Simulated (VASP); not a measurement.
Input of a VASP 6.6.1 run:

File INCAR:

```
PREC     = Accurate       # precision mode
ENCUT    = 500            # plane-wave cutoff, eV
EDIFF    = 1E-6           # SCF threshold, eV
ISMEAR   = -1             # smearing method
SIGMA    = 0.1            # smearing width, eV
LREAL    = F              # projectors in reciprocal space
LASPH    = T              # aspherical terms in the spheres
NELM     = 120            # most SCF steps
ALGO     = Normal         # electronic algorithm
ISIF     = 2              # what is computed and relaxed
LWAVE    = F              # write WAVECAR
LCHARG   = F              # write CHGCAR
GGA      = PE             # functional
ISYM     = 0            
NBANDS   = 16             # bands
GGA_COMPAT= F
```

File KPOINTS:

```
Automatic mesh
0
Gamma
  6 6 6
```

Contents of POSCAR:

```
ZnSe
1.0
    0.0000000000      2.8025150000      2.8025150000
    2.8025150000      0.0000000000      2.8025150000
    2.8025150000      2.8025150000      0.0000000000
Zn Se
1 1
Direct
    0.0000000000      0.0000000000      0.0000000000
    0.2500000000      0.2500000000      0.2500000000
```

Potentials or basis: VASP PAW PBE potentials, release 64 (Zn, Se).

Launch:

```bash
$ cat potpaw_PBE.64/Zn/POTCAR potpaw_PBE.64/Se/POTCAR > POTCAR
$ mpirun -np 1 vasp_std > vasp.out
```

Question: What does it give for the band gap on the k mesh?

Answer: 1.42 eV.

Question: Estimate the pressure.

Answer: 4.8 GPa.

Caveat: the cell stands under pressure.

Cost: the PBE single point behind this (2 atoms in its input) took 55 s on one MPI rank of Intel Xeon 8481C. The host was shared with other jobs, which can slow a run.
